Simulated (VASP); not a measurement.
**TiC3: single point with PBE**

The system is TiC3.

```xyz
4
Lattice="-1.4564 1.4564 3.9417 1.4564 -1.4564 3.9417 1.4564 1.4564 -3.9417" Properties=species:S:1:pos:R:3 pbc="T T T"
Ti    0.0000    0.0000    0.0000
C     0.0000    0.0000    3.9417
C     1.4564    0.0000    1.9708
C     0.0000    1.4564    1.9708
```

```yaml
Program: VASP 6.6.1
Task: single point
Functional: PBE
Potentials_or_basis: VASP PAW PBE potentials, release 64 (Ti_sv, C)
Cutoff: 520 eV
k_mesh: 22 × 22 × 22
Occupations: gaussian, width 0.1 eV
Spin: no spin polarisation
Dipole_correction: no
Further_INCAR_settings: ALGO = Normal; EDIFF = 1e-06; NBANDS = 20
```

* Pressure: 0.1 GPa
* Band gap on the k mesh: zero (bands 12 and 13 overlap by 2.93 eV)

Stress tensor (GPa, compression positive):
```
0.21 0.00 0.00
0.00 0.21 0.00
0.00 0.00 0.03
```

Levels at points of the mesh, in eV from the Fermi level:
```csv
k point,band 8,band 9,band 10,band 11,band 12,band 13,band 14,band 15,band 16,band 17
"(0.00, 0.00, 0.00)",-3.72,-3.72,-3.06,-2.54,0.25,0.25,2.05,3.18,3.18,3.53
"(0.50, 0.00, 0.00)",-6.62,-3.78,-3.34,-0.63,-0.16,0.42,1.67,2.63,2.67,3.44
"(0.50, 0.50, 0.00)",-7.28,-6.34,-4.31,-3.52,-0.95,0.55,2.31,2.70,2.96,3.62
"(0.50, 0.50, 0.50)",-3.50,-3.50,-3.29,0.66,0.69,1.22,1.22,1.53,1.53,2.08
```

Wall time 22 min on 1 thread of Intel(R) Xeon(R) Platinum 8259CL CPU @ 2.50GHz (Skylake/Cascade Lake), with other jobs on the host, peak memory 0.61 GiB.
